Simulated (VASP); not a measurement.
Wanted: the native input for a VASP 6.6.1 run.

```
Task                   : single point
Functional             : PBE
Potentials or basis    : VASP PAW PBE potentials, release 64 (Cl, H)
Cutoff                 : 400 eV
k mesh                 : 1 × 1 × 1
Occupations            : gaussian, width 0.005 eV
Spin                   : no spin polarisation
Dipole correction      : no
Further INCAR settings : ALGO = Normal; EDIFF = 1e-06; NBANDS = 11; ISYM = 0; NELMDL = -8
```

The structure of ClH lies in POSCAR:

```
HCl
1.0
   15.0000000000      0.0000000000      0.0000000000
    0.0000000000     15.5000000000      0.0000000000
    0.0000000000      0.0000000000     16.0000000000
Cl H
1 1
Direct
    0.4631272924      0.4989921833      0.4793614284
    0.5368727076      0.5010078167      0.5206385716
```

The input as run:

INCAR

```
ALGO = Normal
EDIFF = 1E-6
ENCUT = 400
GGA = PE
GGA_COMPAT = False
ISIF = 2
ISMEAR = 0
ISYM = 0
LASPH = True
LCHARG = False
LREAL = False
LWAVE = False
NBANDS = 11
NELM = 120
NELMDL = -8
PREC = Accurate
SIGMA = 0.005
```

KPOINTS

```
k-points
0
Gamma
  1 1 1
```

Potentials or basis: VASP PAW PBE potentials, release 64 (Cl, H).

Launch:

```console
$ cat potpaw_PBE.64/Cl/POTCAR potpaw_PBE.64/H/POTCAR > POTCAR
$ mpirun -np 1 vasp_gam > vasp.out
```

Results of the run:

```yaml
Largest_force: 0.085 eV/Å
Gap_between_the_frontier_levels: 6.85 eV
```

It took 5.5 min on 1 thread of Intel Xeon 8481C (shared host), peak memory 1.6 GiB.
